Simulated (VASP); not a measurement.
# MnO (Fm-3m) in VASP: a series of runs

The runs below take MnO through single point, with PBE-based screened hybrid with 50 % exact exchange, PBE.

All numbers are computed with VASP 6.6.1; they aren't measurements. Logs are shortened: lines on timing, memory, paths and dates and some standing lists are left out, and cuts for length are marked.

## 1. The cell of the first run

It takes space group Fm-3m (No. 225, cubic). The conventional cell has a = 4.444 Å, b = 4.444 Å, c = 4.444 Å, α = 90.00°, β = 90.00°, γ = 90.00°. Mn (site symmetry m-3m) has 6 O at 2.22 Å within 2.9 Å. O (site symmetry m-3m) has 6 Mn at 2.22 Å within 2.9 Å.

## 2. Single point, PBE-based screened hybrid with 50 % exact exchange, collinear spin, ferromagnetic start

Contents of POSCAR:

```
MnO
1.0
    0.0000000000      2.2220003300      2.2220003300
    2.2220003300      0.0000000000      2.2220003300
    2.2220003300      2.2220003300      0.0000000000
Mn O
1 1
Direct
    0.0000000000      0.0000000000      0.0000000000
    0.5000000000      0.5000000000      0.5000000000
```

Contents of INCAR.step1:

```
  ALGO = Normal
  EDIFF = 1E-5
  ENCUT = 520
  GGA = PE
  ISIF = 2
  ISMEAR = -1
  ISPIN = 2
  KPAR = 4
  LASPH = True
  LCHARG = False
  LMAXMIX = 4
  LORBIT = 11
  LREAL = False
  LWAVE = True
  MAGMOM = 4 0
  NBANDS = 20
  NELM = 150
  PREC = Accurate
  SIGMA = 0.05
```

Contents of INCAR.step2:

```
  AEXX = 0.5
  ALGO = Normal
  EDIFF = 1E-7
  ENCUT = 520
  GGA = PE
  HFSCREEN = 0.2078699
  ISIF = 2
  ISMEAR = -1
  ISPIN = 2
  ISTART = 1
  KPAR = 4
  LASPH = True
  LCHARG = False
  LHFCALC = True
  LMAXMIX = 4
  LORBIT = 11
  LREAL = False
  LWAVE = False
  MAGMOM = 4 0
  NBANDS = 20
  NELM = 150
  PREC = Accurate
  PRECFOCK = Normal
  SIGMA = 0.05
```

Contents of KPOINTS:

```
k-points
0
Gamma
  6 6 6
```

Potentials or basis: VASP PAW PBE potentials, release 64 (Mn_pv, O).

The run is started by

```
$ cat potpaw_PBE.64/Mn_pv/POTCAR potpaw_PBE.64/O/POTCAR > POTCAR
$ cp INCAR.step1 INCAR
$ mpirun -np 4 vasp_std > vasp.out
$ cp INCAR.step2 INCAR
$ mpirun -np 4 vasp_std > vasp.out
```

OUTCAR:

```text
AEXX = 0.5
   EDIFF = 1E-7
   ENCUT = 520
   GGA = PE
   HFSCREEN = 0.2078699
   ISIF = 2
   ISMEAR = -1
   ISPIN = 2
   ISTART = 1
   LASPH = True
   LHFCALC = True
   LORBIT = 11
   LREAL = False
   NELM = 150
   PREC = Accurate
   PRECFOCK = Normal

 ion  position               nearest neighbor table
   1  0.000  0.000  0.000-   2 2.22   2 2.22   2 2.22   2 2.22   2 2.22   2 2.22
   2  0.500  0.500  0.500-   1 2.22   1 2.22   1 2.22   1 2.22   1 2.22   1 2.22

  LATTYP: Found a face centered cubic cell.
 ALAT       =     4.4440006600

  Lattice vectors:

 A1 = (   0.0000000000,   2.2220003300,   2.2220003300)
 A2 = (   2.2220003300,   0.0000000000,   2.2220003300)
 A3 = (   2.2220003300,   2.2220003300,   0.0000000000)

Analysis of symmetry for initial positions (statically):
=====================================================================
 Subroutine PRICEL returns:
 Original cell was already a primitive cell.

 Routine SETGRP: Setting up the symmetry group for a
 face centered cubic supercell.

 Subroutine GETGRP returns: Found 48 space group operations
 (whereof 48 operations were pure point group operations)
 out of a pool of 48 trial point group operations.

The static configuration has the point symmetry O_h .

Analysis of symmetry for dynamics (positions and initial velocities):
=====================================================================
 Subroutine PRICEL returns:
 Original cell was already a primitive cell.

 Routine SETGRP: Setting up the symmetry group for a
 face centered cubic supercell.

 Subroutine GETGRP returns: Found 48 space group operations
 (whereof 48 operations were pure point group operations)
 out of a pool of 48 trial point group operations.

The dynamic configuration has the point symmetry O_h .

Analysis of structural, dynamic, and magnetic symmetry:
=====================================================================
 Subroutine PRICEL returns:
 Original cell was already a primitive cell.

 Routine SETGRP: Setting up the symmetry group for a
 face centered cubic supercell.

 Subroutine GETGRP returns: Found 48 space group operations
 (whereof 48 operations were pure point group operations)
 out of a pool of 48 trial point group operations.

The overall configuration has the point symmetry O_h .

 Subroutine INISYM returns: Found 48 space group operations
 (whereof 48 operations are pure point group operations),
 and found     1 'primitive' translations

----------------------------------------------------------------------------------------

                                     Primitive cell

[... 112 lines left out ...]
   NKREDZ  =     1    reduce k-point grid by
   AEXX    =    0.5000 exact exchange contribution
   HFSCREEN=    0.2079 screening length (either q_TF or 0.3 A-1)
   HFSCREENC=   0.2079 screening length for correlation (either q_TF or 0.3 A-1)
   ENCUTFOCK=  -1.0 apply spherical cutoff to Coloumb kernel
   IVDW    =     0    specifies the selected vdW correction
   LEPSILON=     F    determine dielectric tensor
   LRPA    =     F    only Hartree local field effects (RPA)
 spin polarized calculation
  energy-cutoff  :      520.00
  volume of cell :       21.94
 maximum number of plane-waves:       609
  NGX = 18; NGY = 18; NGZ = 18

 number of electron      18.9999992 magnetization       4.9997808

 Free energy of the ion-electron system (eV)
  ---------------------------------------------------
  ext. energy  EPLUGINS =         0.00000000
  ---------------------------------------------------
  free energy    TOTEN  =       -31.42836823 eV

  energy without entropy =      -31.42836823  energy(sigma->0) =      -31.42836823

 E-fermi :   5.9422     XC(G=0):  -7.5187

 val. band max:        4.6738249166   @ k =   0.5000   0.0000   0.0000
 cond. band min:       8.0189034977   @ k =   0.0000   0.0000   0.0000
 fundamental gap:      3.3450785810
 Fermi energy:         5.9421528136

 spin component 1

 k-point     1 :       0.0000    0.0000    0.0000
  band No.  band energies     occupation
      1     -52.0417      1.00000
      2     -52.0417      1.00000
      3     -52.0417      1.00000
      4     -18.0084      1.00000
      5       0.0553      1.00000
      6       0.0553      1.00000
[... 344 lines left out ...]
      6      -1.7185      1.00000
[... 12 lines left out ...]
     19      35.7300      0.00000
     20      37.8199      0.00000
 Fermi energy:         5.9421528136

 spin component 2

 k-point     1 :       0.0000    0.0000    0.0000
  band No.  band energies     occupation
      1     -43.2591      1.00000
      2     -43.2590      1.00000
      3     -43.2590      1.00000
      4     -17.3547      1.00000
      5       2.3136      1.00000
      6       2.3136      1.00000
[... 357 lines left out ...]
     19      37.6829      0.00000
     20      37.8420      0.00000

------------------------ aborting loop because EDIFF is reached ----------------------------------------

  FORCE on cell =-STRESS in cart. coord.  units (eV):
  Direction    XX          YY          ZZ          XY          YZ          ZX
  --------------------------------------------------------------------------------------
  -------------------------------------------------------------------------------------
  Total       -0.1912408     -0.1912408     -0.1912408     -0.0000000     -0.0000000      0.0000000
  in kB      -13.9646117    -13.9646117    -13.9646117     -0.0000000     -0.0000000      0.0000000
  external PRESSURE =     -13.9646117 kB  Pullay stress =       0.0000000 kB

 VOLUME and BASIS-vectors are now :
 -----------------------------------------------------------------------------
  energy-cutoff  :      520.00
  volume of cell :       21.94
      direct lattice vectors                 reciprocal lattice vectors
     0.000000000  2.222000330  2.222000330    -0.225022469  0.225022469  0.225022469
     2.222000330  0.000000000  2.222000330     0.225022469 -0.225022469  0.225022469
     2.222000330  2.222000330  0.000000000     0.225022469  0.225022469 -0.225022469

 POSITION                                       TOTAL-FORCE (eV/Angst)
 -----------------------------------------------------------------------------------
      0.00000      0.00000      0.00000        -0.000000     -0.000000      0.000000
      2.22200      2.22200      2.22200         0.000000      0.000000     -0.000000
 -----------------------------------------------------------------------------------
    total drift:                                0.000000      0.000000      0.000000

  FREE ENERGIE OF THE ION-ELECTRON SYSTEM (eV)
  ---------------------------------------------------
  free  energy   TOTEN  =       -31.4283682313 eV

  energy  without entropy=      -31.4283682313  energy(sigma->0) =      -31.42836823

 total charge

# of ion       s       p       d       tot
------------------------------------------
    1        0.189   6.172   4.945  11.306
    2        1.557   3.524   0.000   5.081
--------------------------------------------------
tot          1.746   9.697   4.945  16.387

 magnetization (x)

# of ion       s       p       d       tot
------------------------------------------
    1        0.018   0.014   4.610   4.641
    2        0.023   0.151   0.000   0.174
--------------------------------------------------
tot          0.041   0.165   4.610   4.816
```

Wall time 31 min (4 MPI ranks of Intel Xeon Platinum 8375C at 2.90GHz (Ice Lake), shared host); peak memory 0.24 GiB.

Results:

* Free energy: -31.4284 eV
* Pressure: -1.4 GPa
* Band gap on the k mesh: 3.35 eV (least direct gap 5.71 eV)
* Net moment: 5.00 μB per cell
* Site moments: Mn +4.64; O +0.17 μB
* Valence electrons inside the program's atomic spheres: Mn 11.31; O 5.08

Caveat: the PAW data sets were made with another functional, which shifts forces and pressure a little; a cell with one magnetic atom can't hold antiferromagnetic order, which such compounds often take.

## 3. Single point, PBE, collinear spin, ferromagnetic start

This run uses another cell than the first one, of 10.31 Å³/atom.

Contents of INCAR:

```
SYSTEM = MnO
  PREC = Accurate
  ENCUT = 1340
  EDIFF = 1E-6
  ISMEAR = -1
  SIGMA = 0.05
  LREAL = .FALSE.
  LASPH = .TRUE.
  NELM = 200
  ALGO = Normal
  ISIF = 2
  LWAVE = .FALSE.
  LCHARG = .TRUE.
  ISPIN = 2
  MAGMOM = 4 0
  LORBIT = 11
  LMAXMIX = 4
  GGA = PE
  LELF = .TRUE.
  LVHAR = .TRUE.
  NBANDS = 22
  GGA_COMPAT = .FALSE.
```

Contents of KPOINTS:

```
regular mesh
0
G
  10 10 10
  0 0 0
```

Contents of POSCAR:

```
MnO
1.0
    0.0000000000      2.1766406568      2.1766406568
    2.1766406568      0.0000000000      2.1766406568
    2.1766406568      2.1766406568      0.0000000000
Mn O
1 1
Direct
    0.0000000000      0.0000000000      0.0000000000
    0.5000000000      0.5000000000      0.5000000000
```

Potentials or basis: VASP PAW PBE potentials, release 64 (Mn_sv, O_h).

The run is started by

```
$ cat potpaw_PBE.64/Mn_sv/POTCAR potpaw_PBE.64/O_h/POTCAR > POTCAR
$ mpirun -np 1 vasp_std > vasp.out
```

Wall time 3.3 min (1 thread of AMD EPYC 7R13 (Zen 3), shared host); peak memory 0.33 GiB.

The run converged. Its results:

```
Free energy                                           : -16.4559 eV
Pressure                                              : 6.3 GPa
Net moment                                            : 4.57 μB per cell
Site moments                                          : Mn +4.01; O +0.15 μB
Valence electrons inside the program's atomic spheres : Mn 12.85; O 3.35
```

Levels at points of the mesh, in eV from the Fermi level:
Spin up:
| k point | band 10 | band 11 | band 12 | band 13 | band 14 | band 15 | band 16 | band 17 |
| --- | --- | --- | --- | --- | --- | --- | --- | --- |
| (0.00, 0.00, 0.00) | -3.32 | -3.32 | -2.73 | -2.73 | -0.30 | 14.11 | 16.69 | 16.69 |
| (0.50, 0.00, 0.00) | -2.30 | -1.86 | 0.34 | 0.34 | 3.55 | 8.20 | 12.23 | 12.23 |
| (0.50, 0.50, 0.00) | -2.25 | -1.99 | -1.99 | -1.80 | 5.42 | 8.08 | 10.68 | 14.25 |
Spin down:
| k point | band 4 | band 5 | band 6 | band 7 | band 8 | band 9 | band 10 | band 11 | band 12 | band 13 |
| --- | --- | --- | --- | --- | --- | --- | --- | --- | --- | --- |
| (0.00, 0.00, 0.00) | -45.85 | -20.49 | -3.78 | -3.78 | -3.78 | 0.47 | 0.47 | 0.47 | 0.93 | 1.18 |
| (0.50, 0.00, 0.00) | -45.87 | -19.41 | -8.03 | -5.41 | -5.41 | 1.79 | 1.83 | 1.83 | 3.68 | 3.68 |
| (0.50, 0.50, 0.00) | -45.89 | -19.47 | -7.02 | -4.81 | -4.81 | -1.26 | 1.83 | 2.14 | 2.31 | 2.31 |

Caveat: the cell stands under pressure; a cell with one magnetic atom can't hold antiferromagnetic order, which such compounds often take; semilocal functionals often make such compounds metallic where correlation or magnetic order opens a gap, which also shifts bond lengths. With open d or f shells a metallic result of PBE can be an artefact of self-interaction; +U or a hybrid may open a gap.
